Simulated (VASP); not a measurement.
Wanted: the native input for a VASP 6.6.1 run.

| Item | Value |
| --- | --- |
| Task | relaxation of cell and atoms |
| Functional | PBEsol |
| Potentials or basis | VASP PAW PBE potentials, release 64 (Y_sv) |
| Cutoff | 500 eV |
| k mesh | 9 × 9 × 9 |
| Occupations | fermi-dirac, width 0.05 eV |
| Spin | no spin polarisation |
| Dipole correction | no |
| Further INCAR settings | ALGO = Normal; EDIFF = 1e-07; IBRION = 2; EDIFFG = -0.03; NSW = 80; ISIF = 3 |

The structure of Y lies in POSCAR:

```
Y
1.0
    2.0200000000      2.0200000000      2.0200000000
   -2.0200000000      2.0200000000      2.0200000000
   -2.0200000000     -2.0200000000      2.0200000000
Y
1
Direct
    0.0000000000      0.0000000000      0.0000000000
```

This isn't the form of Y at room conditions, which is hcp.

The input as run:

INCAR

```
SYSTEM = Y
PREC = Accurate ; ENCUT = 500
EDIFF = 1E-7 ; ISMEAR = -1
SIGMA = 0.05 ; LREAL = .FALSE.
LASPH = .TRUE. ; NELM = 120
ALGO = Normal ; ISIF = 3
LWAVE = .FALSE. ; LCHARG = .FALSE.
GGA = PS ; IBRION = 2
NSW = 80 ; EDIFFG = -0.03
GGA_COMPAT = .FALSE. ; NELMIN = 4
```

KPOINTS

```
Automatic mesh
0
G
  9 9 9
  0 0 0
```

Potentials or basis: VASP PAW PBE potentials, release 64 (Y_sv).

Run with:

```sh
$ cat potpaw_PBE.64/Y_sv/POTCAR > POTCAR
$ mpirun -np 1 vasp_std > vasp.out
```

It gave:

| Item | Value |
| --- | --- |
| Relaxed volume | 31.24 Å³/atom |
| Relaxed cell | a = 3.436 Å, b = 3.436 Å, c = 3.436 Å, α = 70.53°, β = 109.47°, γ = 70.53° |
| Space group after relaxing (to 0.1 Å) | Im-3m (No. 229) |
| Energy gained by relaxing | 11.0 meV/atom |
| Ionic steps | 3 |
| Pressure after relaxing | 0.0 GPa |
| Band gap on the k mesh | zero (an odd number of electrons rules out a gap without spin polarisation) |

Caveat: the PAW data sets were made with another functional, which shifts forces and pressure a little.

Run time: 31 s on 1 thread of Intel Xeon 8481C, on a shared host, peak memory 0.17 GiB.
